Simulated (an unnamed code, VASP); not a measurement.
# Two plane-wave programs on CsCl

Contents of POSCAR:

```
CsCl
1.0
    0.0000000000      3.5100000000      3.5100000000
    3.5100000000      0.0000000000      3.5100000000
    3.5100000000      3.5100000000      0.0000000000
Cs Cl
1 1
Direct
    0.0000000000      0.0000000000      0.0000000000
    0.5000000000      0.5000000000      0.5000000000
```

INCAR.step1

```
SYSTEM = CsCl
  PREC = Accurate
  ENCUT = 520
  ISMEAR = 0
  SIGMA = 0.05
  LREAL = .FALSE.
  LASPH = .TRUE.
  NELM = 60
  NBANDS = 15
  GGA = PE
  ALGO = Normal
  EDIFF = 1E-4
  LWAVE = .TRUE.
  LCHARG = .FALSE.
```

The input INCAR.step2:

```
SYSTEM = CsCl
  PREC = Accurate
  ENCUT = 520
  EDIFF = 1E-6
  ISMEAR = 0
  SIGMA = 0.05
  LREAL = .FALSE.
  LASPH = .TRUE.
  NELM = 60
  ALGO = Normal
  ISIF = 2
  LWAVE = .FALSE.
  LCHARG = .FALSE.
  METAGGA = R2SCAN
  LMIXTAU = .TRUE.
  NBANDS = 15
  ISTART = 1
```

File KPOINTS:

```
regular mesh
0
G
  6 6 6
  0 0 0
```

Input for the unnamed code:

```yaml
crystal:
  lattice:
    - [0.0, 3.51, 3.51]
    - [3.51, 0.0, 3.51]
    - [3.51, 3.51, 0.0]
  atoms:
    - { symbol: Cs, position: [0.0, 0.0, 0.0] }
    - { symbol: Cl, position: [0.5, 0.5, 0.5] }
basis:
  ecutwfc: 500
kpoints:
  mp_grid: { grid: [6, 6, 6] }
hamiltonian:
  xc: r2scan
scf:
  occupations: { method: gaussian, width: 0.05 }
output:
  forces: true
  stress: true
  eigenvalues: true
```

Alike in both runs: task single point; functional r2SCAN; k mesh 6 × 6 × 6; occupations gaussian, width 0.05 eV; no spin polarisation.

|  | VASP | unnamed code |
| --- | --- | --- |
| version | VASP 6.6.1 | unnamed code |
| potentials or method | VASP PAW PBE potentials, release 64 (Cs_sv, Cl), cutoff 520 eV | scalar-relativistic, plane waves, PAW |
| valence electrons in the cell | 16 | 16 |

|  | VASP | unnamed code | unnamed code less VASP |
| --- | --- | --- | --- |
| gap on the k mesh at the Fermi level (eV) | 5.45 | 5.47 | +0.013 |
| least direct gap on the mesh (eV) | 5.47 | 5.49 | +0.016 |
| pressure (GPa) | -0.1 | -0.1 | -0.01 |

VASP's potentials were made for PBE, not for r2SCAN.

Neither program's run includes spin-orbit coupling.

Run times:

- unnamed code: 3.9 s of wall time on 1 thread of an Arm Neoverse V1, started by `dft run input.yaml --threads 1 --pin off --max-ram 2560MiB --backend cpu --events-out ev --progress --plain --runs-dir out`.

Each time is that of a single run on a shared host, so it is rough. A run may also have computed things that aren't shown. The unnamed code was a development build. These times show the scale of the cost.
